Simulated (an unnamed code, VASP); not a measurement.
**LiCr: VASP beside the unnamed code**

The input INCAR:

```
ALGO     = Normal         # electronic algorithm
EDIFF    = 1E-6           # SCF threshold, eV
ENCUT    = 520            # plane-wave cutoff, eV
GGA      = PE             # functional
ISIF     = 2              # what is computed and relaxed
ISMEAR   = -1             # smearing method
ISPIN    = 2              # spin polarisation
LASPH    = T              # aspherical terms in the spheres
LCHARG   = F              # write CHGCAR
LMAXMIX  = 4              # l up to which the mixer works
LORBIT   = 11             # projections on sites
LREAL    = F              # projectors in reciprocal space
LWAVE    = F              # write WAVECAR
MAGMOM   = -3 -3 3 3 0 0 0 0 # initial moments
NBANDS   = 44             # bands
NELM     = 150            # most SCF steps
PREC     = Accurate       # precision mode
SIGMA    = 0.1            # smearing width, eV
```

Contents of KPOINTS:

```
k-points
0
Gamma
  5 5 5
```

The input POSCAR:

```
LiCr
1.0
   -3.0074546800     -3.0074546800     -6.0149093600
    3.0074546800     -3.0074546800      0.0000000000
   -3.0074546800     -3.0074546800      0.0000000000
Cr Li
4 4
Direct
    0.0000000000      0.5000000000      0.5000000000
    0.5000000000      0.0000000000      0.5000000000
    0.7500000000      0.5000000000      0.2500000000
    0.2500000000      0.0000000000      0.2500000000
    0.0000000000      0.0000000000      0.0000000000
    0.5000000000      0.5000000000      0.0000000000
    0.7500000000      0.0000000000      0.7500000000
    0.2500000000      0.5000000000      0.7500000000
```

Input for the unnamed code:

```yaml
crystal:
  lattice:
    - [3.00745468, 3.00745468, 6.01490936]
    - [-3.00745468, 3.00745468, 0.0]
    - [3.00745468, 3.00745468, 0.0]
  atoms:
    - { symbol: Cr, position: [0.0, 0.5, 0.5], spin: -3.0 }
    - { symbol: Cr, position: [0.5, 0.0, 0.5], spin: -3.0 }
    - { symbol: Cr, position: [0.25, 0.5, 0.75], spin: 3.0 }
    - { symbol: Cr, position: [0.75, 0.0, 0.75], spin: 3.0 }
    - { symbol: Li, position: [0.0, 0.0, 0.0] }
    - { symbol: Li, position: [0.5, 0.5, 0.0] }
    - { symbol: Li, position: [0.25, 0.0, 0.25] }
    - { symbol: Li, position: [0.75, 0.5, 0.25] }
kpoints:
  mp_grid: { grid: [5, 5, 5], shift: [0, 0, 0] }
magnetization:
  spin_polarized: true
scf:
  occupations: { method: fermi_dirac }
hamiltonian:
  pseudopotentials: { kind: paw }
  xc: pbe
basis:
  ecutwfc: 420
output:
  forces: true
  stress: true
  eigenvalues: true
```

Alike in both runs: task single point; functional PBE; k mesh 5 × 5 × 5; collinear spin.

|  | VASP | unnamed code |
| --- | --- | --- |
| version | VASP 6.6.1 | unnamed code |
| potentials or method | VASP PAW PBE potentials, release 64 (Cr_pv, Li_sv), cutoff 520 eV | PAW plane waves |
| occupations | fermi-dirac, width 0.1 eV | fermi-dirac |
| valence electrons in the cell | 60 | 68 |

VASP gave:

* gap on the k mesh at the Fermi level (eV): none
* net moment per atom (μB): 0.00
* size of the moment on the site where the two differ most (μB): 3.11

Problem. Estimate the unnamed code's values.

Solution. gap on the k mesh at the Fermi level (eV): none; net moment per atom (μB): 0.00; size of the moment on the site where the two differ most (μB): 2.97.

Site moments also hang on the region over which each program counts them. A gap of «none» marks a metal or a gap that the smearing closes. VASP's potentials hold 60 valence electrons a cell and the unnamed code's 68, so a difference there can come from the potentials and not from the codes.

The k mesh is coarse, so the values compare programs but aren't converged. Noted on VASP's run: the cutoff is under 1.25 times that of the potentials, so the pressure is a little rough.

Time and hardware:

|  | VASP | unnamed code |
| --- | --- | --- |
| wall time | not given | 28 s |
| run on | 1 core | 1 thread |
| processor | Intel Xeon Platinum 8259CL (Skylake/Cascade Lake) | Intel Xeon Platinum 8488C (Sapphire Rapids) |
| launch command | `mpirun -np 1 vasp_std > vasp.out` | `dft run input.yaml --threads 1 --pin off --max-ram 2560MiB --backend cpu --events-out ev --progress --plain --runs-dir out` |

Each run was timed once on a shared host, so it is rough. A time includes anything else that the run computed. The unnamed code was a development build. These times show the scale of the cost.
